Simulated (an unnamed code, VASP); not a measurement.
# Sb: VASP beside the unnamed code

Contents of POSCAR:

```
Sb
1.0
    0.1733647600      2.3885337500      2.4958692300
    2.4173055400      0.0646925500      2.6045414300
    2.3204533900      2.4003538000      0.1615447000
Sb
1
Direct
    0.0000000000      0.0000000000      0.0000000000
```

The input INCAR.step1:

```
PREC     = Accurate       # precision mode
ENCUT    = 520            # plane-wave cutoff, eV
EDIFF    = 1E-5           # SCF threshold, eV
ISMEAR   = -1             # smearing method
SIGMA    = 0.05           # smearing width, eV
LREAL    = False          # projectors in reciprocal space
LASPH    = True           # aspherical terms in the spheres
NELM     = 100            # most SCF steps
ALGO     = Normal         # electronic algorithm
ISIF     = 2              # what is computed and relaxed
LWAVE    = True           # write WAVECAR
NBANDS   = 8              # bands
GGA      = PE             # functional
```

File INCAR.step2:

```
PREC     = Accurate       # precision mode
ENCUT    = 520            # plane-wave cutoff, eV
EDIFF    = 1E-6           # SCF threshold, eV
ISMEAR   = -1             # smearing method
SIGMA    = 0.05           # smearing width, eV
LREAL    = False          # projectors in reciprocal space
LASPH    = True           # aspherical terms in the spheres
NELM     = 100            # most SCF steps
ALGO     = Normal         # electronic algorithm
ISIF     = 2              # what is computed and relaxed
LWAVE    = False          # write WAVECAR
LCHARG   = True           # write CHGCAR
GGA      = PS             # functional
LHFCALC  = True           # exact exchange
AEXX     = 0.25           # exact-exchange fraction
HFSCREEN = 0.207          # screening, 1/A
PRECFOCK = Normal       
LELF     = True           # ELF
LVHAR    = True         
NBANDS   = 8              # bands
ISTART   = 1
```

File KPOINTS:

```
Automatic mesh
0
Gamma
  5 5 5
```

input.yaml

```yaml
crystal:
  lattice:
    - [0.17336476, 2.38853375, 2.49586923]
    - [2.41730554, 0.06469255, 2.60454143]
    - [2.32045339, 2.4003538, 0.1615447]
  atoms:
    - { symbol: Sb, position: [0.0, 0.0, 0.0] }
hamiltonian:
  xc:
    exchange: hjs_pbesol
    correlation: pbesol
    exx: { coeff: 0.25, omega: 0.207 }
  pseudopotentials: { kind: paw }
kpoints:
  mp_grid: { grid: [5, 5, 5] }
  band_path:
    path:
      - [[-0.5, -0.5, -0.5], [0.0, 0.0, 0.0], [0.0, 0.5, 0.0]]
      - [[-0.5, 0.0, -0.5], [0.0, 0.0, 0.0], [0.5, 0.0, 0.0]]
      - [[0.0, -0.5, -0.5], [0.0, 0.0, 0.0], [0.5, 0.5, 0.0]]
      - [[0.0, 0.0, -0.5], [0.0, 0.0, 0.0]]
    npoints: 4
scf:
  occupations: { method: fermi_dirac, width: 0.05 }
  n_extra_bands: 6
output:
  forces: true
  stress: true
  eigenvalues: true
  fatbands: false
  write_density: true
  write_potential: true
  elf: true
  volumetric_format: npy
```

Change from the starting cell: cell sheared at random, sigma 0.03, atoms nudged by 0.01 Å.

Alike in both runs: functional PBEsol-based screened hybrid with a share of 0.25 of exact exchange and HFSCREEN = 0.207; k mesh 5 × 5 × 5; occupations fermi-dirac, width 0.05 eV; no spin polarisation.

```csv
,VASP,unnamed code
version,VASP 6.6.1,unnamed code
potentials or method,"VASP PAW PBE potentials, release 64 (Sb)",unnamed-code PAW
plane-wave cutoff (eV),520,420
valence electrons in the cell,5,15
task,single point,band structure
```

The unnamed code gave:

- gap on the k mesh at the Fermi level (eV): none
- pressure (GPa): -1.6
- traceless stress, the component that is largest in VASP (GPa): 1.81

Problem. Estimate VASP's values.

Solution. gap on the k mesh at the Fermi level (eV): none; pressure (GPa): -2.6; traceless stress, the component that is largest in VASP (GPa): 1.98.

VASP's potentials were made for PBE, not for PBEsol-based screened hybrid. A gap of «none» marks a metal or a gap that the smearing closes. VASP's potentials hold 5 valence electrons a cell and the unnamed code's 15, so a difference there can come from the potentials and not from the codes.

The k mesh is coarse, so the values compare programs but aren't converged. Spin-orbit coupling is off throughout.

Time and hardware:

|  | VASP | unnamed code |
| --- | --- | --- |
| wall time | not given | 23 s |
| run on | 1 core | 2 threads |
| processor | Intel Xeon Platinum 8259CL (Skylake/Cascade Lake) | AMD EPYC 7R13 (Zen 3) |
| GPUs | none | 1 NVIDIA H100 GPU |
| launch command | `mpirun -np 1 vasp_std > vasp.out` | not recorded |

Each time is that of a single run on a host shared with other jobs, which can slow it. A time includes anything else that the run computed. The unnamed code was a development build.
